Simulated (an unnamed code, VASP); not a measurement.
**O in VASP and in the unnamed code**

```
O
1.0
     0.00000    1.63705    3.43794
     1.62649    0.00000    3.43794
     1.62649    1.63705    0.00000
O
2
Direct
  0.08085 0.08085 0.91915
  0.91915 0.91915 0.08085
```

Change from the starting cell: volume 9.154 Å^3 an atom, stretch along c over the lengths across it, relative to the relaxed cell 0.9228.

Alike in both runs: task single point; functional LDA; k mesh 22 × 22 × 22; occupations gaussian, width 0.15 eV; no spin polarisation.

|  | VASP | unnamed code |
| --- | --- | --- |
| version | VASP 6.6.1 | unnamed code |
| potentials or method | VASP PAW LDA potentials, release 64 (O) | scalar-relativistic, plane waves, PAW |
| plane-wave cutoff (eV) | 520 | 520 |
| valence electrons in the cell | 12 | 12 |

The unnamed code gave:

```
gap on the k mesh at the Fermi level (eV) : none
rms of the force components (eV/Å)        : 4.898
```

Q: Estimate VASP's values.

A: gap on the k mesh at the Fermi level (eV): none; rms of the force components (eV/Å): 7.128.

LDA's correlation is that of Perdew and Zunger in VASP and of Perdew and Wang (1992) in the unnamed code. Atom by atom the forces differ by 2.231 eV/Å (rms over components). A gap of «none» marks a metal or a gap that the smearing closes.

Noted on VASP's run: the standard files for N, O and F lose accuracy on very short bonds; spin is off for a triplet molecule.

Time and hardware:

|  | VASP | unnamed code |
| --- | --- | --- |
| wall time | not given | 15 s |
| run on | 1 core | 1 thread |
| processor | Intel Xeon 6975P-C (Granite Rapids) | AMD EPYC 7R43 (Zen 3) |
| launch command | `mpirun -np 1 vasp_std > vasp.out` | `dft run input.yaml --threads 1 --pin off --max-ram 2048MiB --backend cpu --events-out ev --progress --plain --runs-dir out` |

Each time is that of a single run on a shared host, so it is rough. A run may also have computed things that aren't shown. The unnamed code was a development build. These times show the scale of the cost.
